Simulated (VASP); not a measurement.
A run of VASP 6.6.1 is set up as follows.

Contents of INCAR:

```
  PREC = Accurate
  ENCUT = 520
  EDIFF = 1E-6
  ISMEAR = -1
  SIGMA = 0.1
  LREAL = False
  LASPH = True
  NELM = 60
  ALGO = Normal
  ISIF = 2
  LWAVE = False
  LCHARG = False
  GGA = PS
  NBANDS = 69
```

KPOINTS

```
Automatic mesh
0
Gamma
  6 6 6
```

Contents of POSCAR:

```
HfSc2S4
1.0
    0.0000000000      5.2917405639      5.2917405639
    5.2917405639      0.0000000000      5.2917405639
    5.2917405639      5.2917405639      0.0000000000
S Hf Sc
8 2 4
Direct
    0.3810001619      0.3810001619      0.3810001619
    0.3930004856      0.8689998381      0.8689998381
    0.3810001619      0.3810001619      0.8569995144
    0.8689998381      0.3930004856      0.8689998381
    0.8569995144      0.3810001619      0.3810001619
    0.8689998381      0.8689998381      0.8689998381
    0.3810001619      0.8569995144      0.3810001619
    0.8689998381      0.8689998381      0.3930004856
    0.0000000000      0.0000000000      0.0000000000
    0.2500000000      0.2500000000      0.2500000000
    0.6250000000      0.6250000000      0.6250000000
    0.1250000000      0.6250000000      0.6250000000
    0.6250000000      0.6250000000      0.1250000000
    0.6250000000      0.1250000000      0.6250000000
```

Potentials or basis: VASP PAW PBE potentials, release 64 (S, Hf_pv, Sc_sv).

Run with:

```bash
$ cat potpaw_PBE.64/S/POTCAR potpaw_PBE.64/Hf_pv/POTCAR potpaw_PBE.64/Sc_sv/POTCAR > POTCAR
$ mpirun -np 1 vasp_std > vasp.out
```

Question: Estimate the largest force.

Answer: 0.056 eV/Å.

Question: Predict the pressure.

Answer: 0.0 GPa.

Forces in eV/Å, atoms in the order of the input:
```
S   -0.032 -0.032 -0.032
S    0.032 -0.032 -0.032
S    0.032  0.032 -0.032
S   -0.032  0.032 -0.032
S   -0.032  0.032  0.032
S    0.032  0.032  0.032
S    0.032 -0.032  0.032
S   -0.032 -0.032  0.032
Hf   0.000  0.000  0.000
Hf   0.000  0.000  0.000
Sc   0.000  0.000  0.000
Sc   0.000  0.000  0.000
Sc   0.000  0.000  0.000
Sc   0.000  0.000  0.000
```

Caveat: the PAW data sets were made with another functional, which shifts forces and pressure a little.

The PBEsol single point behind this (14 atoms in its input) took 9.9 min (wall time) on one MPI rank of Intel Xeon 8481C. The host was shared, so the time is rough.
